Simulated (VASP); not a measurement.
Wanted: the native input for a VASP 6.6.1 run.

| Quantity | Value |
| --- | --- |
| Task | relaxation of cell and atoms |
| Functional | PBE |
| Potentials or basis | VASP PAW PBE potentials, release 64 (Li_sv, H) |
| Cutoff | 750 eV |
| k mesh | 18 × 18 × 10 |
| Occupations | gaussian, width 0.1 eV |
| Spin | no spin polarisation |
| Dipole correction | no |
| Further INCAR settings | ALGO = Normal; EDIFF = 1e-07; IBRION = 2; EDIFFG = -0.01; NSW = 100; ISIF = 3 |

The structure of LiH5 lies in POSCAR:

```
LiH5
1.0
    1.0870403683     -4.6117355490      0.0000000000
    1.0870403683      4.6117355490      0.0000000000
    0.0000000000      0.0000000000      3.5996938620
Li H
1 5
Direct
    0.5000000000      0.5000000000      0.5000000000
    0.7514216159      0.2485783841      0.7571951777
    0.2485783841      0.7514216159      0.2428048223
    0.2485783841      0.7514216159      0.7571951777
    0.7514216159      0.2485783841      0.2428048223
    0.0000000000      0.0000000000      0.0000000000
```

The cell was generated, and may not be a known phase.

One way to write it, as run:

INCAR

```
ALGO = Normal
EDIFF = 1E-7
EDIFFG = -0.01
ENCUT = 750
GGA = PE
GGA_COMPAT = F
IBRION = 2
ISIF = 3
ISMEAR = 0
LASPH = T
LCHARG = F
LREAL = F
LWAVE = F
NELM = 120
NELMIN = 4
NSW = 100
PREC = Accurate
SIGMA = 0.1
```

KPOINTS

```
k-points
0
Gamma
  18 18 10
```

Potentials or basis: VASP PAW PBE potentials, release 64 (Li_sv, H).

Command:

```sh
$ cat potpaw_PBE.64/Li_sv/POTCAR potpaw_PBE.64/H/POTCAR > POTCAR
$ mpirun -np 1 vasp_std > vasp.out
```

It gave:

| Property | Result |
| --- | --- |
| Relaxed volume | 6.01 Å³/atom |
| Relaxed cell | a = 4.741 Å, b = 4.741 Å, c = 3.607 Å, α = 90.00°, β = 90.00°, γ = 153.58° |
| Space group after relaxing (to 0.1 Å) | Cmmm (No. 65) |
| Energy gained by relaxing | 0.1 meV/atom |
| Ionic steps | 3 |
| Pressure after relaxing | 0.2 GPa |
| Band gap on the k mesh | zero (bands 4 and 5 overlap by 1.67 eV) |

Wall time 15 min on 1 thread of Oxide Virtual Turin-like Processor, with other jobs on the host, peak memory 0.38 GiB.
